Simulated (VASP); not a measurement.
# P3C (Cmmm) in VASP: notebook, part 2 of 2

VASP 6.6.1. The steps go on from the part before.

## (3) Single point, PBE, collinear spin

This run uses another cell than the first one, of 13.95 Å³/atom.

The input, INCAR:

```
  PREC = Accurate
  ENCUT = 600
  EDIFF = 1E-6
  ISMEAR = 0
  SIGMA = 0.1
  LREAL = False
  LASPH = True
  NELM = 200
  ALGO = Normal
  ISIF = 2
  LWAVE = False
  LCHARG = False
  ISPIN = 2
  MAGMOM = 0 0 0 1
  LORBIT = 11
  GGA = PE
  NBANDS = 22
  GGA_COMPAT = False
```

The input, KPOINTS:

```
Automatic mesh
0
Gamma
  8 8 4
```

The input, POSCAR:

```
P3C
1.0
    1.3470199989     -2.9119126612      0.0000000000
    1.3470199989      2.9119126612      0.0000000000
    0.0000000000      0.0000000000      7.1107131452
P C
3 1
Direct
    0.5000000000      0.5000000000      0.8187153333
    0.0000000000      0.0000000000      0.5000000000
    0.5000000000      0.5000000000      0.1812846667
    0.0000000000      0.0000000000      0.0000000000
```

Potentials or basis: VASP PAW PBE potentials, release 64 (P, C).

Started as:

```sh
> cat potpaw_PBE.64/P/POTCAR potpaw_PBE.64/C/POTCAR > POTCAR
> mpirun -np 1 vasp_std > vasp.out
```

OUTCAR:

```text
PREC = Accurate
   ENCUT = 600
   EDIFF = 1E-6
   ISMEAR = 0
   LREAL = False
   LASPH = True
   NELM = 200
   ISIF = 2
   ISPIN = 2
   LORBIT = 11
   GGA = PE

 ion  position               nearest neighbor table
   1  0.500  0.500  0.819-   4 1.86   4 1.86   3 2.58   2 2.64   2 2.64
   2  0.000  0.000  0.500-   1 2.64   3 2.64   1 2.64   3 2.64
   3  0.500  0.500  0.181-   4 1.86   4 1.86   1 2.58   2 2.64   2 2.64
   4  0.000  0.000  0.000-   1 1.86   3 1.86   1 1.86   3 1.86

  LATTYP: Found a base centered orthorhombic cell.
 ALAT       =     2.6940399978
 B/A-ratio  =     2.1617441935
 C/A-ratio  =     2.6394237469

  Lattice vectors:

 A1 = (   1.3470199989,  -2.9119126612,   0.0000000000)
 A2 = (   1.3470199989,   2.9119126612,   0.0000000000)
 A3 = (   0.0000000000,   0.0000000000,   7.1107131452)

Analysis of symmetry for initial positions (statically):
=====================================================================
 Subroutine PRICEL returns:
 Original cell was already a primitive cell.

 Routine SETGRP: Setting up the symmetry group for a
 base centered orthorhombic supercell.

 Subroutine GETGRP returns: Found  8 space group operations
 (whereof  8 operations were pure point group operations)
 out of a pool of  8 trial point group operations.

The static configuration has the point symmetry D_2h.

Analysis of symmetry for dynamics (positions and initial velocities):
=====================================================================
 Subroutine PRICEL returns:
 Original cell was already a primitive cell.

 Routine SETGRP: Setting up the symmetry group for a
 base centered orthorhombic supercell.

 Subroutine GETGRP returns: Found  8 space group operations
 (whereof  8 operations were pure point group operations)
 out of a pool of  8 trial point group operations.

The dynamic configuration has the point symmetry D_2h.

Analysis of structural, dynamic, and magnetic symmetry:
=====================================================================
 Subroutine PRICEL returns:
 Original cell was already a primitive cell.

 Routine SETGRP: Setting up the symmetry group for a
 base centered orthorhombic supercell.

 Subroutine GETGRP returns: Found  8 space group operations
 (whereof  8 operations were pure point group operations)
 out of a pool of  8 trial point group operations.

The overall configuration has the point symmetry D_2h.

 Subroutine INISYM returns: Found  8 space group operations
 (whereof  8 operations are pure point group operations),
 and found     1 'primitive' translations

----------------------------------------------------------------------------------------

                                     Primitive cell

  volume of cell :      55.7822

  direct lattice vectors                    reciprocal lattice vectors
     1.347019999 -2.911912661  0.000000000     0.371189738 -0.171708447  0.000000000
     1.347019999  2.911912661  0.000000000     0.371189738  0.171708447  0.000000000
[... 86 lines left out ...]
   LASPH  =      T    aspherical Exc in radial PAW
   ENCUT  =  600.0 eV  44.10 Ry    6.64 a.u.   6.41  6.41 14.20*2*pi/ulx,y,z
   NELM   =    200;   NELMIN=  2; NELMDL= -5     # of ELM steps
   EDIFF  = 0.1E-05   stopping-criterion for ELM
   LREAL  =      F    real-space projection
   EDIFFG = 0.1E-04   stopping-criterion for IOM
   NSW    =      0    number of steps for IOM
   IBRION =     -1    ionic relax: 0-MD 1-quasi-New 2-CG
   NFREE  =      0    steps in history (QN), initial steepest desc. (CG)
   ISIF   =      2    stress and relaxation
   ISYM   =      2    0-nonsym 1-usesym 2-fastsym
   POTIM  = 0.5000    time-step for ionic-motion
   TEBEG  =    0.0;   TEEND  =   0.0 temperature during run
   PSTRESS=    0.0 pullay stress
   NELECT =      19.0000    total number of electrons
   NUPDOWN=      -1.0000    fix difference up-down
   EMIN   =  10.00;   EMAX   =-10.00  energy-range for DOS
   EFERMI =   0.00;   METHOD = LEGACY
   ISMEAR =     0;   SIGMA  =   0.10  broadening in eV -4-tet -1-fermi 0-gaus
   EFERMI_NEDOS =   21; number of points for ismear=-14 and -15
   IALGO  =     38    algorithm
   IMIX   =      4    mixing-type and parameters
     AMIX     =   0.40;   BMIX     =  1.00
     AMIX_MAG =   1.60;   BMIX_MAG =  1.00
  volume/ion in A,a.u.               =      13.95        94.11
  Fermi-wavevector in a.u.,A,eV,Ry     =   1.143302  2.160527 17.784703  1.307139
  Thomas-Fermi vector in A             =   2.279997
   LORBIT       =     11    0 simple, 1 ext, 2 COOP (PROOUT), +10 PAW based schemes
   GGA     = PE    functional components
   LHFCALC =     F    Hartree Fock is set to
   AEXX    =    0.0000 exact exchange contribution
   IVDW    =     0    specifies the selected vdW correction
   LEPSILON=     F    determine dielectric tensor
   LRPA    =     F    only Hartree local field effects (RPA)
 spin polarized calculation
 Gauss-broadening in eV      SIGMA  =   0.10
  energy-cutoff  :      600.00
  volume of cell :       55.78
 maximum number of plane-waves:      1883
 NGX is ok and might be reduce to    28

 number of electron      18.9999999 magnetization       0.0000276

 number of electron      18.9999999 magnetization      -0.0000481

 Free energy of the ion-electron system (eV)
  ---------------------------------------------------
  ext. energy  EPLUGINS =         0.00000000
  ---------------------------------------------------
  free energy    TOTEN  =       -21.06182495 eV

  energy without entropy =      -21.05132806  energy(sigma->0) =      -21.05657651

 E-fermi :   8.1286     XC(G=0): -10.9615

 val. band max:        8.1257050701   @ k =   0.3750  -0.0000   0.5000
 cond. band min:       8.1328448049   @ k =   0.3750   0.1250   0.2500
 fundamental gap:      0.0071397347
 Fermi energy:         8.1286167008

 spin component 1

 k-point     1 :       0.0000    0.0000    0.0000
  band No.  band energies     occupation
      1      -9.8689      1.00000
      2      -5.6685      1.00000
      3      -5.1708      1.00000
      4       2.1432      1.00000
      5       2.3992      1.00000
      6       4.7593      1.00000
[... 565 lines left out ...]
     20      18.6168      0.00000
     21      19.1364      0.00000

 [... further k-points ...]

 spin component 2

 k-point     1 :       0.0000    0.0000    0.0000
  band No.  band energies     occupation
      1      -9.8689      1.00000
      2      -5.6685      1.00000
      3      -5.1709      1.00000
      4       2.1431      1.00000
      5       2.3991      1.00000
      6       4.7593      1.00000
[... 565 lines left out ...]
     20      18.6168      0.00000
     21      19.1364      0.00000

 [... further k-points ...]

 [bands above 21 left out]

------------------------ aborting loop because EDIFF is reached ----------------------------------------

  FORCE on cell =-STRESS in cart. coord.  units (eV):
  Direction    XX          YY          ZZ          XY          YZ          ZX
  --------------------------------------------------------------------------------------
  -------------------------------------------------------------------------------------
  Total       -0.0997586      0.0085754     -0.1311377      0.0000000      0.0000000      0.0000000
  in kB       -2.8652682      0.2463017     -3.7665412      0.0000000      0.0000000      0.0000000
  external PRESSURE =      -2.1285026 kB  Pullay stress =       0.0000000 kB

 VOLUME and BASIS-vectors are now :
 -----------------------------------------------------------------------------
  energy-cutoff  :      600.00
  volume of cell :       55.78
      direct lattice vectors                 reciprocal lattice vectors
     1.347019999 -2.911912661  0.000000000     0.371189738 -0.171708447  0.000000000
     1.347019999  2.911912661  0.000000000     0.371189738  0.171708447  0.000000000
     0.000000000  0.000000000  7.110713145     0.000000000  0.000000000  0.140632870

 POSITION                                       TOTAL-FORCE (eV/Angst)
 -----------------------------------------------------------------------------------
      1.34702      0.00000      5.82165         0.000000      0.000000      0.057374
      0.00000      0.00000      3.55536        -0.000000      0.000000      0.000000
      1.34702      0.00000      1.28906         0.000000      0.000000     -0.057374
      0.00000      0.00000      0.00000        -0.000000      0.000000      0.000000
 -----------------------------------------------------------------------------------
    total drift:                               -0.000000      0.000000     -0.000000

  FREE ENERGIE OF THE ION-ELECTRON SYSTEM (eV)
  ---------------------------------------------------
  free  energy   TOTEN  =       -21.0618249506 eV

  energy  without entropy=      -21.0513280638  energy(sigma->0) =      -21.05657651

 total charge

# of ion       s       p       d       tot
------------------------------------------
    1        1.118   1.248   0.000   2.366
    2        1.153   1.164   0.000   2.317
    3        1.118   1.248   0.000   2.366
    4        0.857   1.593   0.000   2.450
--------------------------------------------------
tot          4.245   5.253   0.000   9.499

 magnetization (x)

# of ion       s       p       d       tot
------------------------------------------
    1        0.000   0.000   0.000   0.000
    2       -0.000  -0.000   0.000  -0.000
    3        0.000   0.000   0.000   0.000
    4        0.000   0.000   0.000   0.000
--------------------------------------------------
tot          0.000   0.000   0.000   0.000
```

OSZICAR:

```text
N       E                     dE             d eps       ncg     rms          rms(c)
DAV:   1     0.506763272679E+02    0.50676E+02   -0.90971E+03  5544   0.867E+02
DAV:   2    -0.186102522083E+02   -0.69287E+02   -0.65226E+02  7060   0.145E+02
DAV:   3    -0.220551594684E+02   -0.34449E+01   -0.33989E+01  7236   0.282E+01
DAV:   4    -0.220837552568E+02   -0.28596E-01   -0.28579E-01  6864   0.307E+00
DAV:   5    -0.220840355992E+02   -0.28034E-03   -0.28033E-03  7308   0.299E-01    0.122E+01
DAV:   6    -0.210703979448E+02    0.10136E+01   -0.28040E+00  6598   0.106E+01    0.602E+00
DAV:   7    -0.210835703366E+02   -0.13172E-01   -0.15512E+00  6556   0.507E+00    0.367E+00
DAV:   8    -0.210619584840E+02    0.21612E-01   -0.17524E-01  6782   0.184E+00    0.137E+00
DAV:   9    -0.210617567493E+02    0.20173E-03   -0.22796E-02  6780   0.709E-01    0.196E-01
DAV:  10    -0.210617744230E+02   -0.17674E-04   -0.13902E-03  6992   0.201E-01    0.110E-01
DAV:  11    -0.210618163844E+02   -0.41961E-04   -0.15002E-04  7114   0.603E-02    0.503E-02
DAV:  12    -0.210618222489E+02   -0.58644E-05   -0.20547E-05  7078   0.262E-02    0.147E-02
DAV:  13    -0.210618250310E+02   -0.27822E-05   -0.70904E-06  6844   0.135E-02    0.682E-03
DAV:  14    -0.210618249506E+02    0.80375E-07   -0.53146E-07  4248   0.395E-03
   1 F= -.21061825E+02 E0= -.21056577E+02  d E =-.104969E-01  mag=    -0.0000
```

Run time: 3.2 min. Hardware: 1 thread of Intel Xeon (Emerald Rapids), shared host; peak memory 0.31 GiB.

What came out:

| Item | Value |
| --- | --- |
| Free energy | -21.0618 eV |
| Pressure | -0.2 GPa |
| Largest force | 0.057 eV/Å |
| Net moment | 0.00 μB per cell |
| Valence electrons inside the program's atomic spheres | P 2.37, 2.32 (each value once); C 2.45 |

Forces in eV/Å, atoms in the order of the input:
```
P    0.000  0.000  0.057
P    0.000  0.000  0.000
P    0.000  0.000 -0.057
C    0.000  0.000  0.000
```

Levels at points of the mesh, in eV from the Fermi level:
Spin up:
| k point | band 7 | band 8 | band 9 | band 10 | band 11 | band 12 |
| --- | --- | --- | --- | --- | --- | --- |
| (0.00, 0.00, 0.00) | -2.75 | 1.59 | 1.73 | 2.70 | 3.55 | 4.22 |
| (0.50, 0.00, 0.00) | -2.18 | -1.76 | -1.49 | -1.16 | 0.56 | 0.57 |
| (0.50, 0.50, 0.00) | -4.85 | -4.05 | -3.82 | 1.68 | 3.26 | 3.28 |
| (0.00, 0.00, 0.50) | -1.81 | 0.46 | 0.78 | 3.14 | 3.54 | 4.27 |
| (0.50, 0.00, 0.50) | -4.50 | -3.63 | -1.99 | -1.13 | 0.16 | 0.34 |
| (0.50, 0.50, 0.50) | -3.82 | -2.82 | -0.72 | -0.49 | 1.78 | 2.50 |
Spin down:
| k point | band 5 | band 6 | band 7 | band 8 | band 9 | band 10 | band 11 | band 12 | band 13 | band 14 |
| --- | --- | --- | --- | --- | --- | --- | --- | --- | --- | --- |
| (0.00, 0.00, 0.00) | -5.73 | -3.37 | -2.75 | 1.59 | 1.73 | 2.70 | 3.55 | 4.22 | 4.60 | 5.13 |
| (0.50, 0.00, 0.00) | -8.37 | -7.12 | -2.18 | -1.76 | -1.49 | -1.16 | 0.56 | 0.57 | 0.65 | 0.82 |
| (0.50, 0.50, 0.00) | -5.08 | -4.91 | -4.85 | -4.05 | -3.82 | 1.68 | 3.26 | 3.28 | 3.52 | 3.73 |
| (0.00, 0.00, 0.50) | -3.37 | -2.73 | -1.81 | 0.46 | 0.78 | 3.14 | 3.54 | 4.27 | 4.41 | 5.11 |
| (0.50, 0.00, 0.50) | -7.22 | -4.90 | -4.50 | -3.63 | -1.99 | -1.13 | 0.16 | 0.34 | 3.93 | 4.17 |
| (0.50, 0.50, 0.50) | -7.79 | -6.33 | -3.82 | -2.82 | -0.72 | -0.49 | 1.78 | 2.50 | 3.75 | 5.22 |
